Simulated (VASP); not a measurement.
# Sn3PbS4: single point with PBE

Crystal: Sn3PbS4.

```
Sn Pb S
1.0
     4.11085    0.00000    0.00000
    -0.00142    4.30296    0.00000
    -0.33059   -0.69015   13.70583
Sn Pb S
3 1 4
Direct
  0.49352 0.08713 0.39459
  0.00639 0.91343 0.60642
  0.97695 0.55124 0.18402
  0.52352 0.47158 0.81892
  0.50738 0.50293 0.62353
  0.99203 0.49366 0.37092
  0.02142 0.01393 0.79660
  0.47880 0.96609 0.20501
```

```yaml
Program: VASP 6.6.1
Task: single point
Functional: PBE
Potentials_or_basis: VASP PAW PBE potentials, release 64 (Sn_d, Pb_d, S)
Cutoff: 500 eV
k_mesh: 4 × 4 × 2
Occupations: gaussian, width 0.1 eV
Spin: no spin polarisation
```

```json
{"Pressure": "0.0 GPa", "Largest force": "0.043 eV/Å", "Band gap on the k mesh": "0.97 eV (least direct gap 1.34 eV)"}
```

Forces on the atoms (eV/Å):
```
Sn   0.000 -0.003 -0.007
Sn   0.001  0.002  0.003
Sn  -0.001 -0.006 -0.016
Pb   0.001  0.005  0.028
S    0.005 -0.005 -0.034
S   -0.004  0.007  0.042
S    0.000 -0.007  0.008
S   -0.001  0.007 -0.025
```

Levels at points of the mesh, in eV from the valence-band top:
| k point | band 38 | band 39 | band 40 | band 41 | band 42 | band 43 |
| --- | --- | --- | --- | --- | --- | --- |
| (0.00, 0.00, 0.00) | -1.71 | -0.55 | -0.37 | 0.97 | 3.06 | 3.23 |
| (0.50, 0.00, 0.00) | -0.71 | -0.70 | -0.55 | 1.38 | 1.64 | 1.76 |
| (0.00, 0.50, 0.00) | -0.65 | -0.49 | 0.00 | 1.56 | 1.71 | 1.76 |
| (0.50, 0.50, 0.00) | -1.81 | -1.48 | -1.44 | 3.13 | 3.19 | 3.22 |
| (0.00, 0.00, 0.50) | -1.76 | -0.55 | -0.36 | 1.72 | 2.14 | 3.09 |
| (0.50, 0.00, 0.50) | -0.71 | -0.70 | -0.56 | 1.41 | 1.65 | 1.79 |
| (0.00, 0.50, 0.50) | -0.62 | -0.46 | 0.00 | 1.53 | 1.64 | 1.80 |
| (0.50, 0.50, 0.50) | -1.81 | -1.47 | -1.42 | 3.02 | 3.14 | 3.18 |

Run time: 4.4 min on 1 thread of Intel(R) Xeon(R) Processor (Emerald Rapids), with other jobs on the host, peak memory 0.41 GiB.

Caveat: spin-orbit coupling is left out, which moves the levels of the heavy elements. A k mesh can miss the band edges.
